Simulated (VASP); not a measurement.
Write the native input for VASP 6.6.1 that does the following.

| Property | Result |
| --- | --- |
| Task | electric field gradients |
| Functional | LDA |
| Potentials or basis | VASP PAW LDA potentials, release 64 (Zr_sv, B) |
| Cutoff | 420 eV |
| k mesh | 12 × 12 × 9 |
| Occupations | fermi-dirac, width 0.05 eV |
| Spin | no spin polarisation |
| Dipole correction | no |
| Further INCAR settings | ALGO = Normal; EDIFF = 1e-08; NBANDS = 16 |

The structure of ZrB2 lies in POSCAR:

```
ZrB2
1.0
    3.1649998255      0.0000000000      0.0000000000
   -1.5824999128      2.7409702519      0.0000000000
    0.0000000000      0.0000000000      3.6256000000
Zr B
1 2
Direct
    0.0000000000      0.0000000000      0.0000000000
    0.3333333333      0.6666666667      0.5000000000
    0.6666666667      0.3333333333      0.5000000000
```

This cell differs from its parent crystal: zz strain of +3 %.

The input as run:

INCAR

```
  PREC = Accurate
  ENCUT = 420
  EDIFF = 1E-8
  ISMEAR = -1
  SIGMA = 0.05
  LREAL = False
  LASPH = True
  NELM = 120
  ALGO = Normal
  ISIF = 2
  LWAVE = False
  LCHARG = False
  GGA = CA
  LEFG = True
  NBANDS = 16
  GGA_COMPAT = False
```

KPOINTS

```
regular mesh
0
Gamma
  12 12 9
```

Potentials or basis: VASP PAW LDA potentials, release 64 (Zr_sv, B).

Command:

```bash
$ cat potpaw_LDA.64/Zr_sv/POTCAR potpaw_LDA.64/B/POTCAR > POTCAR
$ mpirun -np 1 vasp_std > vasp.out
```

Results of the run:

```json
{
 "Pressure": "-12.8 GPa",
 "Band gap on the k mesh": "zero (bands 9 and 10 overlap by 1.21 eV)",
 "Largest electric field gradient by atom": "Zr +48.0; B +3.5 V/Å²"
}
```

Caveat: the cell differs from its parent crystal (zz strain of +3 %); the stress differs along the axes, from -18 to -10 GPa; without QUAD_EFG the Cq values of the log hold for a quadrupole moment of 1 mb, not for the nuclei.

Wall time 18 s on 1 thread of Intel Xeon 8481C (shared host), peak memory 0.15 GiB.
